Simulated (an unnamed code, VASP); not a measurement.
C: VASP beside the unnamed code

The input INCAR:

```
SYSTEM = C
PREC = Accurate
ENCUT = 600
EDIFF = 1E-6
ISMEAR = 0
SIGMA = 0.02
LREAL = .FALSE.
LASPH = .TRUE.
NELM = 80
ALGO = Normal
ISIF = 3
LWAVE = .FALSE.
LCHARG = .FALSE.
GGA = PE
IBRION = 2
NSW = 100
EDIFFG = -0.01
```

KPOINTS

```
regular mesh
0
G
  10 10 6
  0 0 0
```

Contents of POSCAR:

```
C
1.0
    2.8301380503      0.0000000000      0.0000000000
    0.0000000000      2.8301380503      0.0000000000
    0.0000000000      0.0000000000      4.6072539302
C
6
Direct
    0.0000000000      0.0000000000      0.2500000000
    0.0000000000      0.0000000000      0.7500000000
    0.6803183084      0.1866418905      0.5000000000
    0.3196816916      0.8133581095      0.5000000000
    0.8133581095      0.6803183084      0.0000000000
    0.1866418905      0.3196816916      0.0000000000
```

Input for the unnamed code:

```yaml
crystal:
  lattice:
    - [2.8301380503, 0.0, 0.0]
    - [0.0, 2.8301380503, 0.0]
    - [0.0, 0.0, 4.6072539302]
  atoms:
    - { symbol: C, position: [0.0, 0.0, 0.25] }
    - { symbol: C, position: [0.0, 0.0, 0.75] }
    - { symbol: C, position: [0.6803183084, 0.1866418905, 0.5] }
    - { symbol: C, position: [0.3196816916, 0.8133581095, 0.5] }
    - { symbol: C, position: [0.8133581095, 0.6803183084, 0.0] }
    - { symbol: C, position: [0.1866418905, 0.3196816916, 0.0] }
basis:
  ecutwfc: 420
kpoints:
  mp_grid: { grid: [10, 10, 6] }
hamiltonian:
  xc: pbe
scf:
  occupations: { method: gaussian, width: 0.02 }
output:
  forces: true
  stress: true
  eigenvalues: true
relax:
  adjacent_minimum: "off"
  f_tol: 0.01
  max_steps: 80
  cell: { stress_tol: 0.05 }
```

Alike in both runs: task relaxation of cell and atoms; functional PBE; k mesh 10 × 10 × 6; occupations gaussian, width 0.02 eV; no spin polarisation.

```csv
,VASP,unnamed code
version,VASP 6.6.1,unnamed code
potentials or method,"VASP PAW PBE potentials, release 64 (C), cutoff 600 eV","scalar-relativistic, plane waves, PAW"
valence electrons in the cell,24,24
```

The unnamed code gave:

```
gap on the k mesh at the Fermi level, each at its own relaxed structure (eV) : 0.66
relaxed volume (Å³/atom)                                                     : 8.79
relaxed cell length with the largest relative difference (Å)                 : 3.438
```

Q: Estimate VASP's values.

A: gap on the k mesh at the Fermi level, each at its own relaxed structure (eV): 0.65; relaxed volume (Å³/atom): 8.77; relaxed cell length with the largest relative difference (Å): 3.434.

Noted on VASP's run: the volume moved by over 15 %.

Cost of the runs:

- unnamed code: 67 s of wall time on 1 thread of an Arm Neoverse V2, started by `dft run input.yaml --threads 1 --pin off --max-ram 2560MiB --backend cpu --events-out ev --progress --plain --runs-dir out`.

Each run was timed once on a host shared with other jobs, which can slow it. The unnamed code's time covers its whole relaxation, of 18 steps. The unnamed code was a development build. These times show the scale of the cost.
